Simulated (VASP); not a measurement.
# ScAl7N8 (Fmm2) in VASP: notebook, part 2 of 2

VASP 6.6.1.

### 3 Single point, r2SCAN

This run uses another cell than the first one, of 10.90 Å³/atom.

The input, POSCAR:

```
ScAl7N8
1.0
    3.1667500000      0.0000000000      5.0217500000
    3.1667500000      0.0000000000     -5.0217500000
   -3.1667500000      5.4849718949      0.0000000000
Sc Al N
1 7 8
Direct
    0.1666666700      0.1666666700      0.3333333300
    0.1666666700      0.1666666700      0.8333333300
    0.6666666700      0.6666666700      0.3333333300
    0.6666666700      0.6666666700      0.8333333300
    0.0833333300      0.5833333300      0.1666666700
    0.5833333300      0.0833333300      0.1666666700
    0.0833333300      0.5833333300      0.6666666700
    0.5833333300      0.0833333300      0.6666666700
    0.4166666700      0.9166666700      0.3333333300
    0.9166666700      0.4166666700      0.3333333300
    0.4166666700      0.9166666700      0.8333333300
    0.9166666700      0.4166666700      0.8333333300
    0.3333333300      0.3333333300      0.1666666700
    0.3333333300      0.3333333300      0.6666666700
    0.8333333300      0.8333333300      0.1666666700
    0.8333333300      0.8333333300      0.6666666700
```

The input, INCAR.step1:

```
SYSTEM = ScAl7N8
PREC = Accurate ; ENCUT = 520
ISMEAR = 0 ; SIGMA = 0.1
LREAL = Auto ; LASPH = .True.
NELM = 80 ; NBANDS = 50
GGA = PE ; ALGO = Normal
EDIFF = 1E-4 ; LWAVE = .True.
LCHARG = .False.
```

The input, INCAR.step2:

```
SYSTEM = ScAl7N8
PREC = Accurate ; ENCUT = 520
EDIFF = 1E-6 ; ISMEAR = 0
SIGMA = 0.1 ; LREAL = Auto
LASPH = .True. ; NELM = 80
ALGO = Normal ; ISIF = 2
LWAVE = .False. ; LCHARG = .False.
METAGGA = R2SCAN ; LMIXTAU = .True.
NBANDS = 50 ; ISTART = 1
```

The input, KPOINTS:

```
Automatic mesh
0
Gamma
  4 4 4
  0 0 0
```

Potentials or basis: VASP PAW PBE potentials, release 64 (Sc_sv, Al, N).

On the command line:

```console
$ cat potpaw_PBE.64/Sc_sv/POTCAR potpaw_PBE.64/Al/POTCAR potpaw_PBE.64/N/POTCAR > POTCAR
$ cp INCAR.step1 INCAR
$ mpirun -np 1 vasp_std > vasp.out
$ cp INCAR.step2 INCAR
$ mpirun -np 1 vasp_std > vasp.out
```

OUTCAR:

```text
SYSTEM = ScAl7N8
   PREC = Accurate
   ENCUT = 520
   EDIFF = 1E-6
   ISMEAR = 0
   LREAL = Auto
   LASPH = .True.
   NELM = 80
   ISIF = 2
   METAGGA = R2SCAN
   ISTART = 1

 ion  position               nearest neighbor table
   1  0.167  0.167  0.333-  13 1.83  15 1.83  14 1.83  10 2.51   9 2.51   6 3.11   5 3.11   5 3.11
                             6 3.11   8 3.11   7 3.11   3 3.17   3 3.17   4 3.17   2 3.17   2 3.17
   2  0.167  0.167  0.833-  14 1.83  16 1.83  13 1.83  12 2.51  11 2.51   8 3.11   7 3.11   7 3.11
                             8 3.11   6 3.11   5 3.11   4 3.17   4 3.17   1 3.17   3 3.17   1 3.17
   3  0.667  0.667  0.333-  15 1.83  13 1.83  16 1.83  10 2.51   9 2.51   6 3.11   5 3.11   6 3.11
                             5 3.11   8 3.11   7 3.11   1 3.17   1 3.17   4 3.17   2 3.17   4 3.17
   4  0.667  0.667  0.833-  16 1.83  14 1.83  15 1.83  12 2.51  11 2.51   8 3.11   7 3.11   8 3.11
                             7 3.11   6 3.11   5 3.11   2 3.17   2 3.17   3 3.17   1 3.17   3 3.17
   5  0.083  0.583  0.167-  10 1.83   9 1.83  12 1.83  13 2.51  15 2.51   3 3.11   1 3.11   1 3.11
                             3 3.11   4 3.11   2 3.11   6 3.17   6 3.17   7 3.17   7 3.17   8 3.17
   6  0.583  0.083  0.167-   9 1.83  10 1.83  11 1.83  13 2.51  15 2.51   3 3.11   1 3.11   3 3.11
                             1 3.11   4 3.11   2 3.11   5 3.17   5 3.17   7 3.17   8 3.17   8 3.17
   7  0.083  0.583  0.667-  12 1.83  11 1.83  10 1.83  14 2.51  16 2.51   4 3.11   2 3.11   2 3.11
[... 1145 lines left out ...]
------------------------ aborting loop because EDIFF is reached ----------------------------------------

  FORCE on cell =-STRESS in cart. coord.  units (eV):
  Direction    XX          YY          ZZ          XY          YZ          ZX
  --------------------------------------------------------------------------------------
  -------------------------------------------------------------------------------------
  Total       20.6237556     20.6087535    -14.6480009      0.0000000      0.0000000      0.0000000
  in kB      189.4109431    189.2731622   -134.5289246      0.0000000      0.0000000      0.0000000
  external PRESSURE =      81.3850602 kB  Pullay stress =       0.0000000 kB

 VOLUME and BASIS-vectors are now :
 -----------------------------------------------------------------------------
  energy-cutoff  :      520.00
  volume of cell :      174.45
      direct lattice vectors                 reciprocal lattice vectors
     3.166750000  0.000000000  5.021750000     0.157890582  0.091158170  0.099566884
     3.166750000  0.000000000 -5.021750000     0.157890582  0.091158170 -0.099566884
    -3.166750000  5.484971895  0.000000000     0.000000000  0.182316340  0.000000000

 POSITION                                       TOTAL-FORCE (eV/Angst)
 -----------------------------------------------------------------------------------
      0.00000      1.82832      0.00000         0.000000      0.020560      0.000000
     -1.58337      4.57081      0.00000         0.400464      0.215748      0.000000
      3.16675      1.82832      0.00000        -0.000000     -0.452764      0.000000
      1.58338      4.57081      0.00000        -0.400464      0.215748      0.000000
      1.58337      0.91416     -2.51087         0.000000     -0.126099      0.000000
      1.58337      0.91416      2.51087        -0.000000     -0.126099      0.000000
[... 8 lines left out ...]
      4.75012      0.91416      0.00000        -4.599245     -2.631760      0.000000
      3.16675      3.65665      0.00000        -0.000000     -0.022640      0.000000
 -----------------------------------------------------------------------------------
    total drift:                               -0.000041     -0.000643      0.000000

  FREE ENERGIE OF THE ION-ELECTRON SYSTEM (eV)
  ---------------------------------------------------
  free  energy   TOTEN  =      -153.1805203274 eV

  energy  without entropy=     -153.1805203274  energy(sigma->0) =     -153.18052033
```

OSZICAR.step1:

```text
N       E                     dE             d eps       ncg     rms          rms(c)
DAV:   1     0.666276721273E+03    0.66628E+03   -0.32038E+04  1800   0.135E+03
DAV:   2    -0.543363779777E+02   -0.72061E+03   -0.68798E+03  2112   0.375E+02
DAV:   3    -0.135186388570E+03   -0.80850E+02   -0.79442E+02  2478   0.130E+02
DAV:   4    -0.139228941556E+03   -0.40426E+01   -0.40253E+01  2864   0.337E+01
DAV:   5    -0.139267512228E+03   -0.38571E-01   -0.38504E-01  2360   0.301E+00    0.352E+01
DAV:   6    -0.116660974673E+03    0.22607E+02   -0.97670E+01  2760   0.446E+01    0.137E+01
DAV:   7    -0.116849851544E+03   -0.18888E+00   -0.51566E+00  2832   0.119E+01    0.914E+00
DAV:   8    -0.116771198258E+03    0.78653E-01   -0.42338E-01  2736   0.402E+00    0.151E+00
DAV:   9    -0.116765123903E+03    0.60744E-02   -0.45908E-02  2792   0.128E+00    0.514E-01
DAV:  10    -0.116765123304E+03    0.59877E-06   -0.30603E-02  2648   0.734E-01    0.261E-01
DAV:  11    -0.116765190239E+03   -0.66935E-04   -0.31793E-03  2416   0.306E-01    0.146E-01
DAV:  12    -0.116765569703E+03   -0.37946E-03   -0.12156E-03  2432   0.168E-01    0.419E-02
DAV:  13    -0.116765566129E+03    0.35736E-05   -0.11344E-04  1432   0.731E-02
   1 F= -.11676557E+03 E0= -.11676557E+03  d E =-.317752E-16
```

It took 8.8 min on 1 thread of Intel Xeon 6975P-C (Granite Rapids), shared host; peak memory 0.4 GiB.

What came out:

| Quantity | Value |
| --- | --- |
| Free energy | -153.1805 eV |
| Pressure | 8.1 GPa |
| Largest force | 5.299 eV/Å |
| Band gap on the k mesh | 2.90 eV |

Forces on the atoms (eV/Å):
```
Sc   0.000  0.021  0.000
Al   0.400  0.216  0.000
Al   0.000 -0.453  0.000
Al  -0.400  0.216  0.000
Al   0.000 -0.126  0.000
Al   0.000 -0.126  0.000
Al   0.000  0.131 -0.044
Al   0.000  0.131  0.044
N    0.000  0.012  0.034
N    0.000  0.012 -0.034
N    0.000 -0.012  0.000
N    0.000 -0.012  0.000
N    4.599 -2.632  0.000
N    0.000  5.277  0.000
N   -4.599 -2.632  0.000
N    0.000 -0.023  0.000
```

Caveat: the stress differs along the axes, from -13 to 19 GPa; the PAW data sets were made with another functional, which shifts forces and pressure a little.

### 4 Single point, r2SCAN

The input, POSCAR:

```
ScAl7N8
1.0
    3.3500178048      0.0000000000      4.1738679908
    3.3500178048      0.0000000000     -4.1738679908
   -3.3500178048      5.8169027352      0.0000000000
Sc Al N
1 7 8
Direct
    0.1677858066      0.1677858066      0.3355716132
    0.1691583278      0.1691583278      0.8337489220
    0.6654241193      0.6654241193      0.3308482387
    0.6645905942      0.6645905942      0.8337489220
    0.0811126102      0.5811126102      0.1622252205
    0.5811126102      0.0811126102      0.1622252205
    0.0817188241      0.5889034356      0.6706222597
    0.5889034356      0.0817188241      0.6706222597
    0.4256954457      0.9090726388      0.3347680845
    0.9090726388      0.4256954457      0.3347680845
    0.4160907531      0.9160907531      0.8321815063
    0.9160907531      0.4160907531      0.8321815063
    0.3397419608      0.3397419608      0.1558960492
    0.3427243034      0.3427243034      0.6854486068
    0.8161540883      0.8161540883      0.1558960492
    0.8346237285      0.8346237285      0.6692474571
```

The input, INCAR.step1:

```
PREC     = Accurate       # precision mode
ENCUT    = 520            # plane-wave cutoff, eV
ISMEAR   = 0              # smearing method
SIGMA    = 0.02           # smearing width, eV
LREAL    = Auto         
LASPH    = True           # aspherical terms in the spheres
NELM     = 100            # most SCF steps
NBANDS   = 50             # bands
GGA      = PE             # functional
ALGO     = Normal         # electronic algorithm
EDIFF    = 1E-4           # SCF threshold, eV
LWAVE    = True           # write WAVECAR
LCHARG   = False          # write CHGCAR
```

The input, INCAR.step2:

```
PREC     = Accurate       # precision mode
ENCUT    = 520            # plane-wave cutoff, eV
EDIFF    = 1E-7           # SCF threshold, eV
ISMEAR   = 0              # smearing method
SIGMA    = 0.02           # smearing width, eV
LREAL    = Auto         
LASPH    = True           # aspherical terms in the spheres
NELM     = 100            # most SCF steps
ALGO     = Normal         # electronic algorithm
ISIF     = 2              # what is computed and relaxed
LWAVE    = False          # write WAVECAR
LCHARG   = False          # write CHGCAR
METAGGA  = R2SCAN         # meta-GGA
LMIXTAU  = True         
NBANDS   = 50             # bands
ISTART   = 1
```

The input, KPOINTS:

```
regular mesh
0
Gamma
  6 6 6
```

On the command line:

```console
$ cat potpaw_PBE.64/Sc_sv/POTCAR potpaw_PBE.64/Al/POTCAR potpaw_PBE.64/N/POTCAR > POTCAR
$ cp INCAR.step1 INCAR
$ mpirun -np 1 vasp_std > vasp.out
$ cp INCAR.step2 INCAR
$ mpirun -np 1 vasp_std > vasp.out
```

Wall time 21 min (1 thread of Intel Xeon 6975P-C (Granite Rapids), shared host); peak memory 0.43 GiB.

Results (log left out):

* Free energy: -156.8896 eV
* Pressure: -0.1 GPa
* Largest force: 0.094 eV/Å
* Band gap on the k mesh: 3.64 eV (least direct gap 3.65 eV)

Forces in eV/Å, atoms in the order of the input:
```
Sc   0.000  0.002  0.000
Al  -0.002 -0.005  0.000
Al   0.000  0.007  0.000
Al   0.002 -0.005  0.000
Al   0.000 -0.003  0.000
Al   0.000 -0.003  0.000
Al   0.000  0.004 -0.006
Al   0.000  0.004  0.006
N    0.000  0.001  0.064
N    0.000  0.001 -0.064
N    0.000 -0.001  0.000
N    0.000 -0.001  0.000
N    0.079 -0.047  0.000
N    0.000  0.094  0.000
N   -0.079 -0.047  0.000
N    0.000 -0.001  0.000
```

Stress tensor (GPa, compression positive):
```
-0.05  0.00  0.00
 0.00 -0.04  0.00
 0.00  0.00 -0.16
```

Levels at points of the mesh, in eV from the valence-band top:
```tsv
k point	band 34	band 35	band 36	band 37	band 38	band 39
(0.00, 0.00, 0.00)	-1.60	-1.17	0.00	3.65	4.08	4.30
(0.50, 0.00, 0.00)	-1.17	-1.06	-0.94	4.09	4.38	4.61
(0.50, 0.50, 0.00)	-1.70	-1.43	-1.17	3.97	4.30	4.31
(0.00, 0.00, 0.50)	-1.09	-1.05	-0.95	4.38	4.55	4.85
(0.50, 0.50, 0.50)	-1.87	-1.63	-1.52	3.91	4.17	4.19
```

Caveat: the PAW data sets were made with another functional, which shifts forces and pressure a little.

### 5 The runs side by side

```csv
cell,k mesh,smearing,gap on the mesh (eV),pressure (GPa),largest force (eV/Å)
"a = 5.353, b = 5.353, c = 6.712 Å, angles 108.2, 108.2, 102.5°, 16 atoms, atomic positions A",4 × 4 × 4,gaussian 0.1 eV,3.65,-0.1,0.09
"a = 5.937, b = 5.937, c = 6.334 Å, angles 105.5, 105.5, 115.5°, 16 atoms, atomic positions B",4 × 4 × 4,gaussian 0.1 eV,2.90,8.1,5.30
"a = 5.352, b = 5.352, c = 6.713 Å, angles 108.2, 108.2, 102.5°, 16 atoms, atomic positions C",6 × 6 × 6,gaussian 0.02 eV,3.64,-0.1,0.09
```

Alike in all rows: task single point; level r2SCAN; potentials or basis VASP PAW PBE potentials, release 64 (Sc_sv, Al, N); no spin polarisation; cutoff (eV) 520.

Caveats: the PAW data sets were made with another functional, which shifts forces and pressure a little; the stress differs along the axes, from -13 to 19 GPa (at least some runs).

Total energies depend on the potentials used, so only differences within one code and one set of settings carry meaning.
